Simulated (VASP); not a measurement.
# Na in VASP: single point with PBE

Aim: the single point of Na with PBE.

Everything below comes from runs of VASP 6.6.1. Logs are shortened: lines on timing, memory, paths and dates and some standing lists are left out, and cuts for length are marked.

## 1. The cell of the first run

The cell holds a sublattice, 1 atom: a = 5.633 Å, b = 5.633 Å, c = 5.633 Å, α = 60.00°, β = 60.00°, γ = 60.00°.

## 2. Single point, PBE

Contents of INCAR:

```
  PREC = Accurate
  ENCUT = 400
  EDIFF = 1E-6
  ISMEAR = 0
  SIGMA = 0.1
  LREAL = False
  LASPH = True
  NELM = 120
  ALGO = Normal
  ISIF = 2
  LWAVE = False
  LCHARG = False
  GGA = PE
  NBANDS = 10
  GGA_COMPAT = False
```

Contents of KPOINTS:

```
regular mesh
0
Gamma
  6 6 6
```

Contents of POSCAR:

```
Na
1.0
    0.0000000000      3.9830493200      3.9830493200
    3.9830493200      0.0000000000      3.9830493200
    3.9830493200      3.9830493200      0.0000000000
Na
1
Direct
    0.5000000000      0.5000000000      0.5000000000
```

Potentials or basis: VASP PAW PBE potentials, release 64 (Na_pv).

The run is started by

```sh
$ cat potpaw_PBE.64/Na_pv/POTCAR > POTCAR
$ mpirun -np 1 vasp_std > vasp.out
```

OUTCAR:

```text
PREC = Accurate
   ENCUT = 400
   EDIFF = 1E-6
   ISMEAR = 0
   LREAL = False
   LASPH = True
   NELM = 120
   ISIF = 2
   GGA = PE

 ion  position               nearest neighbor table
   1  0.500  0.500  0.500-

  LATTYP: Found a face centered cubic cell.
 ALAT       =     7.9660986400

  Lattice vectors:

 A1 = (   0.0000000000,   3.9830493200,   3.9830493200)
 A2 = (   3.9830493200,   0.0000000000,   3.9830493200)
 A3 = (   3.9830493200,   3.9830493200,   0.0000000000)

Analysis of symmetry for initial positions (statically):
=====================================================================
 Subroutine PRICEL returns:
 Original cell was already a primitive cell.

 Routine SETGRP: Setting up the symmetry group for a
 face centered cubic supercell.

 Subroutine GETGRP returns: Found 48 space group operations
 (whereof 48 operations were pure point group operations)
 out of a pool of 48 trial point group operations.

The static configuration has the point symmetry O_h .

Analysis of symmetry for dynamics (positions and initial velocities):
=====================================================================
 Subroutine PRICEL returns:
 Original cell was already a primitive cell.

 Routine SETGRP: Setting up the symmetry group for a
 face centered cubic supercell.

 Subroutine GETGRP returns: Found 48 space group operations
 (whereof 48 operations were pure point group operations)
 out of a pool of 48 trial point group operations.

The dynamic configuration has the point symmetry O_h .

 Subroutine INISYM returns: Found 48 space group operations
 (whereof 48 operations are pure point group operations),
 and found     1 'primitive' translations

----------------------------------------------------------------------------------------

                                     Primitive cell

  volume of cell :     126.3796

  direct lattice vectors                    reciprocal lattice vectors
     0.000000000  3.983049320  3.983049320    -0.125531963  0.125531963  0.125531963
     3.983049320  0.000000000  3.983049320     0.125531963 -0.125531963  0.125531963
     3.983049320  3.983049320  0.000000000     0.125531963  0.125531963 -0.125531963

  length of vectors
     5.632882368  5.632882368  5.632882368     0.217427738  0.217427738  0.217427738

  position of ions in fractional coordinates (direct lattice)
     0.500000000  0.500000000  0.500000000

  ion indices of the primitive-cell ions
   primitive index   ion index
                 1           1

----------------------------------------------------------------------------------------

 KPOINTS: regular mesh

Automatic generation of k-mesh.
 Grid dimensions read from file:
 generate k-points for:    6    6    6

 Generating k-lattice:

  Cartesian coordinates                     Fractional coordinates (reciprocal lattice)
    -0.020921994  0.020921994  0.020921994     0.166666667  0.000000000  0.000000000
     0.020921994 -0.020921994  0.020921994     0.000000000  0.166666667  0.000000000
     0.020921994  0.020921994 -0.020921994     0.000000000  0.000000000  0.166666667

  Length of vectors
     0.036237956  0.036237956  0.036237956

  Shift w.r.t. Gamma in fractional coordinates (k-lattice)
     0.000000000  0.000000000  0.000000000

 Subroutine IBZKPT returns following result:
 ===========================================

 Found     16 irreducible k-points:

 Following reciprocal coordinates:
            Coordinates               Weight
  0.000000  0.000000  0.000000      1.000000
  0.166667  0.000000  0.000000      8.000000
  0.333333  0.000000  0.000000      8.000000
  0.500000  0.000000  0.000000      4.000000
  0.166667  0.166667  0.000000      6.000000
  0.333333  0.166667  0.000000     24.000000
[... 8 lines left out ...]
 -0.333333  0.333333  0.166667     24.000000
 -0.333333  0.500000  0.166667     12.000000
   k-points           NKPTS =     16   k-points in BZ     NKDIM =     16   number of bands    NBANDS=     10
   number of dos      NEDOS =    301   number of ions     NIONS =      1
   total plane-waves  NPLWV =  64000
   dimension x,y,z NGX =    40 NGY =   40 NGZ =   40
   dimension x,y,z NGXF=    80 NGYF=   80 NGZF=   80
   ions per type =               1
   NGX,Y,Z   is equivalent  to a cutoff of  11.81, 11.81, 11.81 a.u.
   NGXF,Y,Z  is equivalent  to a cutoff of  23.61, 23.61, 23.61 a.u.
 SYSTEM =  unknown system
   PREC   = accura    normal or accurate (medium, high low for compatibility)
   ISTART =      0    job   : 0-new  1-cont  2-samecut
   ICHARG =      2    charge: 1-file 2-atom 10-const
   ISPIN  =      1    spin polarized calculation?
   LNONCOLLINEAR =      F non collinear calculations
   LSORBIT =      F    spin-orbit coupling
   LASPH  =      T    aspherical Exc in radial PAW
   ENCUT  =  400.0 eV  29.40 Ry    5.42 a.u.   9.19  9.19  9.19*2*pi/ulx,y,z
   NELM   =    120;   NELMIN=  2; NELMDL= -5     # of ELM steps
   EDIFF  = 0.1E-05   stopping-criterion for ELM
   LREAL  =      F    real-space projection
   EDIFFG = 0.1E-04   stopping-criterion for IOM
   NSW    =      0    number of steps for IOM
   IBRION =     -1    ionic relax: 0-MD 1-quasi-New 2-CG
   NFREE  =      0    steps in history (QN), initial steepest desc. (CG)
   ISIF   =      2    stress and relaxation
   ISYM   =      2    0-nonsym 1-usesym 2-fastsym
   POTIM  = 0.5000    time-step for ionic-motion
   TEBEG  =    0.0;   TEEND  =   0.0 temperature during run
   PSTRESS=    0.0 pullay stress
   NELECT =       7.0000    total number of electrons
   NUPDOWN=      -1.0000    fix difference up-down
   EMIN   =  10.00;   EMAX   =-10.00  energy-range for DOS
   EFERMI =   0.00;   METHOD = LEGACY
   ISMEAR =     0;   SIGMA  =   0.10  broadening in eV -4-tet -1-fermi 0-gaus
   EFERMI_NEDOS =   21; number of points for ismear=-14 and -15
   IALGO  =     38    algorithm
   IMIX   =      4    mixing-type and parameters
     AMIX     =   0.40;   BMIX     =  1.00
     AMIX_MAG =   1.60;   BMIX_MAG =  1.00
  volume/ion in A,a.u.               =     126.38       852.85
  Fermi-wavevector in a.u.,A,eV,Ry     =   0.624044  1.179272  5.298528  0.389431
  Thomas-Fermi vector in A             =   1.684463
   LORBIT       =      0    0 simple, 1 ext, 2 COOP (PROOUT), +10 PAW based schemes
   GGA     = PE    functional components
   LHFCALC =     F    Hartree Fock is set to
   AEXX    =    0.0000 exact exchange contribution
   IVDW    =     0    specifies the selected vdW correction
   LEPSILON=     F    determine dielectric tensor
   LRPA    =     F    only Hartree local field effects (RPA)
 non-spin polarized calculation
 Gauss-broadening in eV      SIGMA  =   0.10
  energy-cutoff  :      400.00
  volume of cell :      126.38
 maximum number of plane-waves:      2332
 NGX is ok and might be reduce to    40
   NGX = 19   NGY = 19   NGZ = 19

 number of electron       7.0000006 magnetization

 Free energy of the ion-electron system (eV)
  ---------------------------------------------------
  ext. energy  EPLUGINS =         0.00000000
  ---------------------------------------------------
  free energy    TOTEN  =        -0.62152966 eV

  energy without entropy =       -0.61536403  energy(sigma->0) =       -0.61844684

 E-fermi :  -1.7157     XC(G=0):  -4.0154

 val. band max:       -1.7762433487   @ k =   0.5000   0.3333   0.1667
 cond. band min:      -1.5644435834   @ k =   0.5000   0.1667   0.0000
 fundamental gap:      0.2117997653
 Fermi energy:        -1.7157395968

 k-point     1 :       0.0000    0.0000    0.0000
  band No.  band energies     occupation
      1     -27.7654      2.00000
      2     -27.7654      2.00000
      3     -27.7654      2.00000
      4      -3.0581      2.00000
      5       3.4900      0.00000
      6       3.4900      0.00000
      7       3.4900      0.00000
      8       4.0676      0.00000
      9       4.0676      0.00000
     10       4.0676      0.00000

 k-point     2 :       0.1667    0.0000    0.0000
  band No.  band energies     occupation
      1     -27.7655      2.00000
      2     -27.7655      2.00000
      3     -27.7655      2.00000
      4      -2.8629      2.00000
      5       1.8387      0.00000
      6       3.1455      0.00000
      7       3.1455      0.00000
      8       3.7339      0.00000
      9       4.5597      0.00000
     10       4.5597      0.00000

 k-point     3 :       0.3333    0.0000    0.0000
  band No.  band energies     occupation
      1     -27.7656      2.00000
      2     -27.7655      2.00000
      3     -27.7655      2.00000
      4      -2.2859      2.00000
      5       0.1359      0.00000
      6       2.9159      0.00000
      7       2.9159      0.00000
      8       3.4852      0.00000
      9       4.0126      0.00000
     10       4.0126      0.00000

 k-point     4 :       0.5000    0.0000    0.0000
  band No.  band energies     occupation
      1     -27.7658      2.00000
      2     -27.7656      2.00000
      3     -27.7656      2.00000
      4      -1.5600      0.02761
      5      -0.9703      0.00000
      6       2.8863      0.00000
      7       2.8863      0.00000
      8       3.4590      0.00000
      9       3.6852      0.00000
     10       3.6852      0.00000

 k-point     5 :       0.1667    0.1667    0.0000
  band No.  band energies     occupation
      1     -27.7654      2.00000
      2     -27.7654      2.00000
      3     -27.7654      2.00000
      4      -2.7977      2.00000
      5       2.5058      0.00000
      6       2.5269      0.00000
      7       2.5269      0.00000
      8       3.0198      0.00000
      9       3.7685      0.00000
     10       5.4122      0.00000

 k-point     6 :       0.3333    0.1667    0.0000
  band No.  band energies     occupation
      1     -27.7656      2.00000
      2     -27.7655      2.00000
      3     -27.7655      2.00000
      4      -2.3462      2.00000
      5       0.8171      0.00000
      6       2.1294      0.00000
      7       2.2195      0.00000
      8       2.8620      0.00000
      9       3.9704      0.00000
     10       5.2785      0.00000

 k-point     7 :       0.5000    0.1667    0.0000
  band No.  band energies     occupation
      1     -27.7657      2.00000
      2     -27.7655      2.00000
      3     -27.7655      2.00000
      4      -1.5644      0.03238
      5      -0.5873      0.00000
      6       1.5980      0.00000
      7       2.2695      0.00000
      8       2.7723      0.00000
      9       4.6754      0.00000
     10       4.7613      0.00000

 k-point     8 :      -0.3333    0.1667    0.0000
  band No.  band energies     occupation
      1     -27.7657      2.00000
      2     -27.7655      2.00000
      3     -27.7655      2.00000
      4      -1.8480      1.93854
      5      -0.1767      0.00000
      6       1.3257      0.00000
      7       2.6653      0.00000
      8       3.1800      0.00000
      9       4.3971      0.00000
     10       4.5832      0.00000

 k-point     9 :      -0.1667    0.1667    0.0000
  band No.  band energies     occupation
      1     -27.7656      2.00000
      2     -27.7655      2.00000
      3     -27.7654      2.00000
      4      -2.5395      2.00000
      5       1.3178      0.00000
      6       1.4806      0.00000
      7       3.2951      0.00000
      8       3.9797      0.00000
      9       4.5160      0.00000
     10       4.5197      0.00000

 k-point    10 :       0.3333    0.3333    0.0000
  band No.  band energies     occupation
      1     -27.7657      2.00000
      2     -27.7655      2.00000
      3     -27.7655      2.00000
      4      -2.0233      1.99999
      5       0.9651      0.00000
      6       1.7947      0.00000
      7       1.7947      0.00000
      8       2.2441      0.00000
      9       2.2682      0.00000
     10       6.9508      0.00000

 k-point    11 :       0.5000    0.3333    0.0000
  band No.  band energies     occupation
      1     -27.7657      2.00000
      2     -27.7656      2.00000
      3     -27.7656      2.00000
      4      -1.3413      0.00000
      5       0.0852      0.00000
      6       0.5579      0.00000
      7       1.7313      0.00000
      8       2.1499      0.00000
      9       3.4676      0.00000
     10       6.3197      0.00000

 k-point    12 :      -0.3333    0.3333    0.0000
  band No.  band energies     occupation
      1     -27.7656      2.00000
      2     -27.7656      2.00000
      3     -27.7656      2.00000
      4      -1.1044      0.00000
      5      -0.1144      0.00000
      6      -0.0384      0.00000
      7       2.0327      0.00000
      8       2.4657      0.00000
      9       5.2123      0.00000
     10       5.7468      0.00000

 k-point    13 :       0.5000    0.5000    0.0000
  band No.  band energies     occupation
      1     -27.7655      2.00000
      2     -27.7655      2.00000
      3     -27.7655      2.00000
      4      -0.9185      0.00000
      5      -0.5487      0.00000
      6       1.5477      0.00000
      7       1.5477      0.00000
      8       1.9076      0.00000
      9       1.9837      0.00000
     10       7.9360      0.00000

 k-point    14 :       0.5000    0.3333    0.1667
  band No.  band energies     occupation
      1     -27.7657      2.00000
      2     -27.7655      2.00000
      3     -27.7655      2.00000
      4      -1.7762      1.60781
      5       0.5045      0.00000
      6       0.7231      0.00000
      7       1.5103      0.00000
      8       3.7183      0.00000
      9       3.8189      0.00000
     10       4.5958      0.00000

 k-point    15 :      -0.3333    0.3333    0.1667
  band No.  band energies     occupation
      1     -27.7656      2.00000
      2     -27.7655      2.00000
      3     -27.7655      2.00000
      4      -1.0685      0.00000
      5      -0.4675      0.00000
      6       0.6606      0.00000
      7       1.0883      0.00000
      8       3.8194      0.00000
      9       4.1221      0.00000
     10       5.3550      0.00000

 k-point    16 :      -0.3333    0.5000    0.1667
  band No.  band energies     occupation
      1     -27.7655      2.00000
      2     -27.7655      2.00000
      3     -27.7655      2.00000
      4      -0.7610      0.00000
      5      -0.2935      0.00000
      6       0.4689      0.00000
      7       0.5505      0.00000
      8       3.4816      0.00000
      9       3.5688      0.00000
     10       5.8053      0.00000

------------------------ aborting loop because EDIFF is reached ----------------------------------------

  FORCE on cell =-STRESS in cart. coord.  units (eV):
  Direction    XX          YY          ZZ          XY          YZ          ZX
  --------------------------------------------------------------------------------------
  -------------------------------------------------------------------------------------
  Total       -0.7747903     -0.7747903     -0.7747903      0.0000000     -0.0000000     -0.0000000
  in kB       -9.8224017     -9.8224017     -9.8224017      0.0000000     -0.0000000     -0.0000000
  external PRESSURE =      -9.8224017 kB  Pullay stress =       0.0000000 kB

 VOLUME and BASIS-vectors are now :
 -----------------------------------------------------------------------------
  energy-cutoff  :      400.00
  volume of cell :      126.38
      direct lattice vectors                 reciprocal lattice vectors
     0.000000000  3.983049320  3.983049320    -0.125531963  0.125531963  0.125531963
     3.983049320  0.000000000  3.983049320     0.125531963 -0.125531963  0.125531963
     3.983049320  3.983049320  0.000000000     0.125531963  0.125531963 -0.125531963

 POSITION                                       TOTAL-FORCE (eV/Angst)
 -----------------------------------------------------------------------------------
      3.98305      3.98305      3.98305        -0.000000     -0.000000      0.000000
 -----------------------------------------------------------------------------------
    total drift:                                0.000000     -0.000000      0.000000

  FREE ENERGIE OF THE ION-ELECTRON SYSTEM (eV)
  ---------------------------------------------------
  free  energy   TOTEN  =        -0.6215296622 eV

  energy  without entropy=       -0.6153640254  energy(sigma->0) =       -0.61844684
```

Run time: 22 s. Hardware: 1 thread of Intel Xeon 8259CL, shared host; peak memory 0.22 GiB.

What came out:

- Free energy: -0.6215 eV
- Pressure: -1.0 GPa
